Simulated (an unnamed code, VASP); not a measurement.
## SnO2 in VASP and in the unnamed code

```xyz
6
Lattice="-2.0001 2.0001 5.1237 2.0001 -2.0001 5.1237 2.0001 2.0001 -5.1237" Properties=species:S:1:pos:R:3 pbc="T T T"
Sn    0.0000    1.9693    2.5224
Sn    0.0000    0.0000    0.0000
O     0.0000    0.0000    8.1623
O     0.0000    2.0001    4.6469
O     0.0000    0.0000    2.0851
O     0.0000    2.0001    0.4767
```

Alike in both runs: task single point; functional r2SCAN; k mesh 10 × 10 × 10; occupations gaussian, width 0.05 eV; no spin polarisation.

```csv
,VASP,unnamed code
version,VASP 6.6.1,unnamed code
potentials or method,"VASP PAW PBE potentials, release 64 (Sn_d, O)","scalar-relativistic, plane waves, PAW"
plane-wave cutoff (eV),520,500
valence electrons in the cell,52,52
```

The unnamed code gave:

```
gap on the k mesh at the Fermi level (eV)                     : 2.27
least direct gap on the mesh (eV)                             : 2.58
pressure (GPa)                                                : -0.7
traceless stress, the component that is largest in VASP (GPa) : 2.03
rms of the force components (eV/Å)                            : 0.335
```

Question: What did VASP give for the same quantities?

Answer: gap on the k mesh at the Fermi level (eV): 2.29; least direct gap on the mesh (eV): 2.61; pressure (GPa): 0.3; traceless stress, the component that is largest in VASP (GPa): 1.91; rms of the force components (eV/Å): 0.345.

VASP's potentials were made for PBE, not for r2SCAN. Atom by atom the forces differ by 0.023 eV/Å (rms over components). With one functional, cell and mesh, what is left measures potentials, basis and numerics.

Time and hardware:

|  | VASP | unnamed code |
| --- | --- | --- |
| wall time | not given | 79 s |
| run on | 1 core | 2 threads |
| processor | virtual AMD Turin | Arm Neoverse V1 |
| launch command | `mpirun -np 1 vasp_std > vasp.out` | `dft run input.yaml --threads 2 --pin off --max-ram 5120MiB --backend cpu --events-out ev --progress --plain --runs-dir out` |

Each run was timed once on a shared host, so it is rough. A time includes anything else that the run computed. The unnamed code was a development build.
